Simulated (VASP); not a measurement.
Write the native input for VASP 6.6.1 that does the following.

| Quantity | Value |
| --- | --- |
| Task | single point |
| Functional | r2SCAN |
| Potentials or basis | VASP PAW PBE potentials, release 64 (Mg, O) |
| Cutoff | 660 eV |
| k mesh | 6 × 6 × 2 |
| Occupations | gaussian, width 0.01 eV |
| Spin | no spin polarisation |
| Dipole correction | no |
| Further INCAR settings | ALGO = Normal; EDIFF = 1e-06; NBANDS = 16 |

Crystal: MgO.

```
Mg O
1.0
     2.92306    0.00000    0.00000
    -1.46153    2.53144    0.00000
     0.00000    0.00000    5.09210
Mg O
2 2
Direct
  0.00000 0.00000 0.00000
  0.00000 0.00000 0.50000
  0.33333 0.66667 0.25000
  0.66667 0.33333 0.75000
```

These files were run (other wordings do the same):

POSCAR

```
MgO
1.0
    2.9230552965      0.0000000000      0.0000000000
   -1.4615276482      2.5314401434      0.0000000000
    0.0000000000      0.0000000000      5.0921016473
Mg O
2 2
Direct
    0.0000000000      0.0000000000      0.0000000000
    0.0000000000      0.0000000000      0.5000000000
    0.3333333333      0.6666666667      0.2500000000
    0.6666666667      0.3333333333      0.7500000000
```

INCAR.step1

```
ALGO = Normal ; EDIFF = 1E-5
ENCUT = 660 ; GGA = PE
GGA_COMPAT = False ; ISMEAR = 0
LASPH = True ; LCHARG = False
LREAL = False ; LWAVE = True
NBANDS = 16 ; NELM = 120
PREC = Accurate ; SIGMA = 0.01
```

INCAR.step2

```
ALGO = Normal ; EDIFF = 1E-6
ENCUT = 660 ; GGA_COMPAT = False
ISIF = 2 ; ISMEAR = 0
ISTART = 1 ; LASPH = True
LCHARG = True ; LELF = True
LMIXTAU = True ; LREAL = False
LVHAR = True ; LWAVE = False
METAGGA = R2SCAN ; NBANDS = 16
NELM = 120 ; PREC = Accurate
SIGMA = 0.01
```

KPOINTS

```
k-points
0
Gamma
  6 6 2
```

Potentials or basis: VASP PAW PBE potentials, release 64 (Mg, O).

Launch:

```sh
$ cat potpaw_PBE.64/Mg/POTCAR potpaw_PBE.64/O/POTCAR > POTCAR
$ cp INCAR.step1 INCAR
$ mpirun -np 1 vasp_std > vasp.out
$ cp INCAR.step2 INCAR
$ mpirun -np 1 vasp_std > vasp.out
```

It gave:

```
Pressure               : -1.3 GPa
Band gap on the k mesh : 5.32 eV, direct
```

Caveat: the k points lie up to 0.62 Å⁻¹ apart; the PAW data sets were made with another functional, which shifts forces and pressure a little.

It took 63 s on 1 thread of Intel Xeon 8259CL, with other jobs on the host, peak memory 0.18 GiB.
